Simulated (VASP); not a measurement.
Here is a VASP 6.6.1 calculation.

The input INCAR:

```
PREC = Accurate ; ENCUT = 520
EDIFF = 1E-8 ; ISMEAR = 0
SIGMA = 0.01 ; LREAL = False
LASPH = True ; NELM = 60
ALGO = Normal ; ISIF = 2
LWAVE = False ; LCHARG = True
GGA = PS ; NBANDS = 44
IBRION = 8 ; NSW = 1
LEPSILON = True ; KPAR = 4
```

The input KPOINTS:

```
regular mesh
0
Gamma
  4 4 4
```

The input POSCAR:

```
SiO2
1.0
   -4.4859167239      4.4859167239      2.6253289834
    4.4859167239     -4.4859167239      2.6253289834
    4.4859167239      4.4859167239     -2.6253289834
Si O
4 8
Direct
    0.1769063890      0.1769063890      0.3538127780
    0.8230936110      0.1769063890      0.0000000000
    0.1769063890      0.8230936110      0.0000000000
    0.8230936110      0.8230936110      0.6461872220
    0.5000000000      0.5000000000      0.5000000000
    0.0000000000      0.5000000000      0.0000000000
    0.5000000000      0.0000000000      0.0000000000
    0.0000000000      0.0000000000      0.5000000000
    0.0000000000      0.2094145022      0.2094145022
    0.7905854978      0.0000000000      0.7905854978
    0.2094145022      0.0000000000      0.2094145022
    0.0000000000      0.7905854978      0.7905854978
```

Potentials or basis: VASP PAW PBE potentials, release 64 (Si, O).

Command:

```bash
$ cat potpaw_PBE.64/Si/POTCAR potpaw_PBE.64/O/POTCAR > POTCAR
$ mpirun -np 4 vasp_std > vasp.out
```

Problem. Estimate the electronic dielectric tensor (diagonal).

Solution. 2.04, 2.04, 2.05.

Problem. Predict the Born charges (mean of the diagonal).

Solution. Si +3.40; O -1.73, -1.67 (each value once) e.

Problem. Predict the most unstable mode.

Solution. 80i cm⁻¹.

Problem. Predict the highest phonon frequency at Γ, LO-TO splitting left out.

Solution. 1228 cm⁻¹.

Born effective charge tensors (e):
atom 1, Si
```
3.38 0.31 0.00
0.31 3.38 0.00
0.00 0.00 3.43
```
atom 2, Si
```
 3.38 -0.31  0.00
-0.31  3.38  0.00
 0.00  0.00  3.43
```
atom 3, Si
```
 3.38 -0.31  0.00
-0.31  3.38  0.00
 0.00  0.00  3.43
```
atom 4, Si
```
3.38 0.31 0.00
0.31 3.38 0.00
0.00 0.00 3.43
```
atom 5, O
```
-1.36 -0.46 -0.76
-0.46 -1.36 -0.76
-0.73 -0.73 -2.45
```
atom 6, O
```
-1.36  0.46 -0.76
 0.46 -1.36  0.76
-0.73  0.73 -2.45
```
atom 7, O
```
-1.36  0.46  0.76
 0.46 -1.36 -0.76
 0.73 -0.73 -2.45
```
atom 8, O
```
-1.36 -0.46  0.76
-0.46 -1.36  0.76
 0.73  0.73 -2.45
```
atom 9, O
```
-1.06  0.00  0.00
 0.00 -2.98  0.00
 0.00  0.00 -0.98
```
atom 10, O
```
-2.98  0.00  0.00
 0.00 -1.06  0.00
 0.00  0.00 -0.98
```
atom 11, O
```
-2.98  0.00  0.00
 0.00 -1.06  0.00
 0.00  0.00 -0.98
```
atom 12, O
```
-1.06  0.00  0.00
 0.00 -2.98  0.00
 0.00  0.00 -0.98
```

Caveat: some modes are imaginary.

Cost: the PBEsol phonon run behind this took 35 min of wall time on 4 MPI ranks of Intel Xeon Platinum 8488C (Sapphire Rapids). The host was shared with other jobs.
